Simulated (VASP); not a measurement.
Set up this calculation in VASP 6.6.1, as the native input.

```
Task                   : single point
Functional             : PBEsol
Potentials or basis    : VASP PAW PBE potentials, release 64 (Hg, Te)
Cutoff                 : 520 eV
k mesh                 : 4 × 4 × 4
Occupations            : fermi-dirac, width 0.05 eV
Spin                   : no spin polarisation
Dipole correction      : no
Further INCAR settings : ALGO = Normal; EDIFF = 1e-06; NBANDS = 16
```

The structure of HgTe lies in POSCAR:

```
HgTe
1.0
    0.0000000000      3.2145000000      3.2145000000
    3.2145000000      0.0000000000      3.2145000000
    3.2145000000      3.2145000000      0.0000000000
Hg Te
1 1
Direct
    0.0000000000      0.0000000000      0.0000000000
    0.7500000000      0.7500000000      0.7500000000
```

The input as run:

INCAR

```
ALGO = Normal
EDIFF = 1E-6
ENCUT = 520
GGA = PS
ISIF = 2
ISMEAR = -1
LASPH = True
LCHARG = False
LREAL = False
LWAVE = False
NBANDS = 16
NELM = 80
PREC = Accurate
SIGMA = 0.05
```

KPOINTS

```
k-points
0
Gamma
  4 4 4
```

Potentials or basis: VASP PAW PBE potentials, release 64 (Hg, Te).

Launch:

```sh
$ cat potpaw_PBE.64/Hg/POTCAR potpaw_PBE.64/Te/POTCAR > POTCAR
$ mpirun -np 1 vasp_std > vasp.out
```

It gave:

```yaml
Pressure: 2.4 GPa
Band_gap_on_the_k_mesh: zero (filled and empty bands touch)
```

Caveat: the k points lie up to 0.42 Å⁻¹ apart; semilocal functionals underestimate gaps, and a narrow one can read as zero; the PAW data sets were made with another functional, which shifts forces and pressure a little; spin-orbit coupling is left out, which moves the levels of the heavy elements.

It took 12 s on 1 thread of Intel(R) Xeon(R) Platinum 8259CL CPU @ 2.50GHz (Skylake/Cascade Lake), with other jobs on the host, peak memory 0.2 GiB.
